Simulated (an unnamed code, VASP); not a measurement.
**Two plane-wave programs on Hf3SnS4**

File INCAR:

```
PREC     = Accurate       # precision mode
ENCUT    = 500            # plane-wave cutoff, eV
EDIFF    = 1E-7           # SCF threshold, eV
ISMEAR   = 0              # smearing method
SIGMA    = 0.15           # smearing width, eV
LREAL    = False          # projectors in reciprocal space
LASPH    = True           # aspherical terms in the spheres
NELM     = 120            # most SCF steps
ALGO     = Normal         # electronic algorithm
ISIF     = 3              # what is computed and relaxed
LWAVE    = False          # write WAVECAR
LCHARG   = False          # write CHGCAR
GGA      = PE             # functional
IBRION   = 2              # ionic algorithm
NSW      = 36             # ionic steps
EDIFFG   = -0.08          # ionic threshold
GGA_COMPAT= False        
NELMIN   = 4
```

KPOINTS

```
regular mesh
0
Gamma
  3 3 1
```

The input POSCAR:

```
Hf3SnS4
1.0
    4.1665533800      0.0000000000      0.0000000000
    0.0000000000      4.1665533800      0.0000000000
    0.0000000000      0.0000000000     10.6509189000
Hf Sn S
3 1 4
Direct
    0.5000000000      0.5000000000      0.7189250600
    0.5000000000      0.5000000000      0.2810749400
    0.0000000000      0.0000000000      0.0000000000
    0.0000000000      0.0000000000      0.5000000000
    0.5000000000      0.0000000000      0.8462246100
    0.0000000000      0.5000000000      0.8462246100
    0.5000000000      0.0000000000      0.1537753900
    0.0000000000      0.5000000000      0.1537753900
```

Input for the unnamed code:

```yaml
crystal:
  lattice:
    - [4.16655338, 0.0, 0.0]
    - [0.0, 4.16655338, 0.0]
    - [0.0, 0.0, 10.6509189]
  atoms:
    - { symbol: Hf, position: [0.5, 0.5, 0.71892506] }
    - { symbol: Hf, position: [0.5, 0.5, 0.28107494] }
    - { symbol: Hf, position: [0.0, 0.0, 0.0] }
    - { symbol: Sn, position: [0.0, 0.0, 0.5] }
    - { symbol: S, position: [0.5, 0.0, 0.84622461] }
    - { symbol: S, position: [0.0, 0.5, 0.84622461] }
    - { symbol: S, position: [0.5, 0.0, 0.15377539] }
    - { symbol: S, position: [0.0, 0.5, 0.15377539] }
basis:
  ecutwfc: 420
kpoints:
  mp_grid: { grid: [3, 3, 1] }
hamiltonian:
  xc: pbe
scf:
  occupations: { method: gaussian, width: 0.15 }
  lower_state_search: "off"
output:
  forces: true
  stress: true
  eigenvalues: true
relax:
  adjacent_minimum: "off"
  f_tol: 0.08
  max_steps: 16
  cell: { stress_tol: 0.8 }
```

Alike in both runs: task relaxation of cell and atoms; functional PBE; k mesh 3 × 3 × 1; occupations gaussian, width 0.15 eV; no spin polarisation.

|  | VASP | unnamed code |
| --- | --- | --- |
| version | VASP 6.6.1 | unnamed code |
| potentials or method | VASP PAW PBE potentials, release 64 (Hf_pv, Sn_d, S) | scalar-relativistic, plane waves, PAW |
| plane-wave cutoff (eV) | 500 | 420 |
| valence electrons in the cell | 68 | 116 |

The unnamed code gave:

* gap on the k mesh at the Fermi level, each at its own relaxed structure (eV): none
* relaxed volume (Å³/atom): 21.09
* relaxed length of the cell vector where the two differ most in proportion (Å): 4.394

Q: Which values does VASP return?

A: gap on the k mesh at the Fermi level, each at its own relaxed structure (eV): none; relaxed volume (Å³/atom): 21.07; relaxed length of the cell vector where the two differ most in proportion (Å): 4.391.

A gap of «none» marks a metal or a gap that the smearing closes. VASP's potentials hold 68 valence electrons a cell and the unnamed code's 116, so a difference there can come from the potentials and not from the codes.

The k mesh is coarse, so the values compare programs but aren't converged. Spin-orbit coupling is off throughout.

Run times:

- unnamed code: 42 s of wall time on 1 thread of an Intel Xeon at 2.7 GHz, started by `dft run input.yaml --threads 1 --pin off --max-ram 2560MiB --backend cpu --events-out ev --progress --plain --runs-dir out`.

Each run was timed once on a shared host, so it is rough. The unnamed code's time covers its whole relaxation, of 9 steps. The unnamed code was a development build.
